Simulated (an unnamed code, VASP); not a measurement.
# Two plane-wave programs on AlOs

INCAR

```
SYSTEM = AlOs
ALGO = Normal ; EDIFF = 1E-6
ENCUT = 560 ; GGA_COMPAT = .FALSE.
ISIF = 2 ; ISMEAR = -1
LASPH = .TRUE. ; LCHARG = .FALSE.
LREAL = .FALSE. ; LWAVE = .FALSE.
NBANDS = 16 ; NELM = 120
PREC = Accurate ; SIGMA = 0.05
```

KPOINTS

```
k-points
0
G
  10 10 10
  0 0 0
```

File POSCAR:

```
AlOs
1.0
    2.9979119800      0.0000000000      0.0000000000
    0.0000000000      2.9979119800      0.0000000000
    0.0000000000      0.0000000000      2.9979119800
Al Os
1 1
Direct
   -0.0750000000     -0.0750000000     -0.0750000000
    0.5750000000      0.5750000000      0.5750000000
```

Input for the unnamed code:

```yaml
crystal:
  lattice:
    - [2.99791198, 0.0, 0.0]
    - [0.0, 2.99791198, 0.0]
    - [0.0, 0.0, 2.99791198]
  atoms:
    - { symbol: Al, position: [-0.075, -0.075, -0.075] }
    - { symbol: Os, position: [0.575, 0.575, 0.575] }
kpoints:
  mp_grid: { grid: [10, 10, 10] }
scf:
  occupations: { method: fermi_dirac, width: 0.05 }
hamiltonian:
  xc: lda
  pseudopotentials: { kind: paw }
output:
  forces: true
  stress: true
  eigenvalues: true
  populations: true
```

Change from the starting cell: shortest bond scaled by 0.7, PAW files.

Alike in both runs: task single point; functional LDA; k mesh 10 × 10 × 10; occupations fermi-dirac, width 0.05 eV; no spin polarisation.

|  | VASP | unnamed code |
| --- | --- | --- |
| version | VASP 6.6.1 | unnamed code |
| potentials or method | VASP PAW LDA potentials, release 64 (Al, Os_sv_GW) | PAW with the unnamed code's default frozen-core files, scalar-relativistic |
| plane-wave cutoff (eV) | 560 | 420 |
| valence electrons in the cell | 19 | 19 |

```csv
,VASP,unnamed code,unnamed code less VASP
pressure (GPa),65.7,65.2,-0.53
"traceless stress, the component that is largest in VASP (GPa)",63.57,63.00,-0.568
rms of the force components (eV/Å),11.795,11.688,-0.1073
```

LDA's correlation is that of Perdew and Zunger in VASP and of Perdew and Wang (1992) in the unnamed code. Atom by atom the forces differ by 0.107 eV/Å (rms over components). Both programs put the cell under a high pressure, so it lies far from rest at this level.

Neither program's run includes spin-orbit coupling. Noted on VASP's run: the cell as given lies far from equilibrium.

Time and hardware:

|  | unnamed code | VASP |
| --- | --- | --- |
| wall time | 6.1 s | not given |
| run on | 1 thread | 1 core |
| processor | Arm Neoverse V1 | Intel Xeon Platinum 8259CL (Skylake/Cascade Lake) |
| launch command | `dft run input.yaml --threads 1 --pin off --max-ram 2048MiB --backend cpu --events-out ev --progress --plain --runs-dir out` | `mpirun -np 1 vasp_std > vasp.out` |

Each run was timed once on a shared host, so it is rough. A run may also have computed things that aren't shown. The unnamed code was a development build.
